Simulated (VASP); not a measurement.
## K16Li (a cell with a defect): single point with LDA

K16Li (a cell with a defect):

```
CELL_PARAMETERS angstrom
8.95200 0.00000 0.00000
0.00000 8.95200 0.00000
0.00000 0.00000 8.95200
ATOMIC_POSITIONS crystal
K 0.97363 0.00376 0.07302
K 0.50274 0.96243 0.92368
K 0.01664 0.50174 0.98523
K 0.95048 0.92293 0.50783
K 0.18011 0.39277 0.28281
K 0.47684 0.57850 0.94992
K 0.46660 0.90885 0.56499
K 0.68090 0.25561 0.19225
K 0.05203 0.51389 0.60709
K 0.30458 0.70786 0.21404
K 0.34078 0.26845 0.62931
K 0.55285 0.49160 0.49611
K 0.74835 0.74332 0.29712
K 0.78556 0.19886 0.75124
K 0.17329 0.84723 0.71729
K 0.76540 0.68972 0.82384
Li 0.39052 0.04028 0.25812
```

| Property | Result |
| --- | --- |
| Program | VASP 6.6.1 |
| Task | single point |
| Functional | LDA |
| Potentials or basis | VASP PAW LDA potentials, release 64 (K_sv, Li_sv) |
| Cutoff | 520 eV |
| k mesh | 1 × 1 × 1 |
| Occupations | fermi-dirac, width 0.15 eV |
| Spin | no spin polarisation |
| Dipole correction | no |
| Further INCAR settings | LREAL = Auto; ALGO = Normal; EDIFF = 1e-07; NBANDS = 88 |

```yaml
Largest_force: 0.974 eV/Å
Band_gap_on_the_k_mesh: zero (an odd number of electrons rules out a gap without spin polarisation)
```

Forces in eV/Å, atoms in the order of the input:
```
K    0.463  0.020 -0.076
K   -0.066  0.526  0.471
K    0.049 -0.235  0.147
K   -0.151  0.778 -0.534
K   -0.081 -0.941 -0.095
K   -0.264 -0.925 -0.153
K    0.629 -0.045 -0.452
K    0.045  0.141  0.182
K   -0.274 -0.225 -0.344
K   -0.422  0.560  0.380
K   -0.291 -0.398  0.595
K    0.331  0.154  0.037
K   -0.076 -0.211 -0.497
K    0.014  0.186 -0.162
K    0.181 -0.100  0.763
K    0.123  0.346 -0.283
Li  -0.208  0.369  0.021
```

Levels at points of the mesh, in eV from the Fermi level:
| k point | band 69 | band 70 | band 71 | band 72 | band 73 | band 74 | band 75 | band 76 |
| --- | --- | --- | --- | --- | --- | --- | --- | --- |
| (0.00, 0.00, 0.00) | -0.93 | -0.92 | -0.87 | -0.81 | 0.02 | 0.10 | 0.15 | 0.20 |

It took 71 s on 1 thread of Intel Xeon 8481C (shared host), peak memory 0.48 GiB.

Caveat: the k points lie up to 0.70 Å⁻¹ apart, too coarse for converged energies and pressures of a metal.
